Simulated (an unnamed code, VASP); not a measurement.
YSe: VASP beside the unnamed code

Contents of INCAR:

```
PREC = Accurate
ENCUT = 500
EDIFF = 1E-7
ISMEAR = 1
SIGMA = 0.1
LREAL = False
LASPH = True
NELM = 120
ALGO = Normal
ISIF = 3
LWAVE = False
LCHARG = False
GGA = PS
IVDW = 12
IBRION = 2
NSW = 50
EDIFFG = -0.01
GGA_COMPAT = False
NELMIN = 4
```

Contents of KPOINTS:

```
Automatic mesh
0
Gamma
  8 8 8
```

POSCAR

```
YSe
1.0
    0.0000000000      2.8515000000      2.8515000000
    2.8515000000      0.0000000000      2.8515000000
    2.8515000000      2.8515000000      0.0000000000
Y Se
1 1
Direct
    0.5000000000      0.5000000000      0.5000000000
    0.0000000000      0.0000000000      0.0000000000
```

Input for the unnamed code:

```yaml
crystal:
  lattice:
    - [0.0, 2.8515, 2.8515]
    - [2.8515, 0.0, 2.8515]
    - [2.8515, 2.8515, 0.0]
  atoms:
    - { symbol: "Y", position: [0.5, 0.5, 0.5] }
    - { symbol: Se, position: [0.0, 0.0, 0.0] }
basis:
  ecutwfc: 420.0
kpoints:
  mp_grid:
    grid: [8, 8, 8]
hamiltonian:
  xc: pbesol
  dispersion: d3bj
scf:
  occupations:
    method: cold
    width: 0.1
relax:
  max_steps: 30
  cell: {}
```

Alike in both runs: task relaxation of cell and atoms; functional PBEsol; dispersion D3(BJ); k mesh 8 × 8 × 8; no spin polarisation.

```csv
,VASP,unnamed code
version,VASP 6.6.1,unnamed code
potentials or method,"VASP PAW PBE potentials, release 64 (Y_sv, Se), cutoff 500 eV","plane waves, PAW"
occupations,"methfessel-paxton of order 1, width 0.1 eV","cold, width 0.1 eV"
valence electrons in the cell,17,27
```

VASP gave:

- relaxed volume (Å³/atom): 22.27
- relaxed length of the cell vector where the two differ most in proportion (Å): 3.979

Q: Estimate the unnamed code's values.

A: Relaxed volume (Å³/atom): 22.24; relaxed length of the cell vector where the two differ most in proportion (Å): 3.977.

VASP's potentials were made for PBE, not for PBEsol. VASP's potentials hold 17 valence electrons a cell and the unnamed code's 27, so a difference there can come from the potentials and not from the codes.
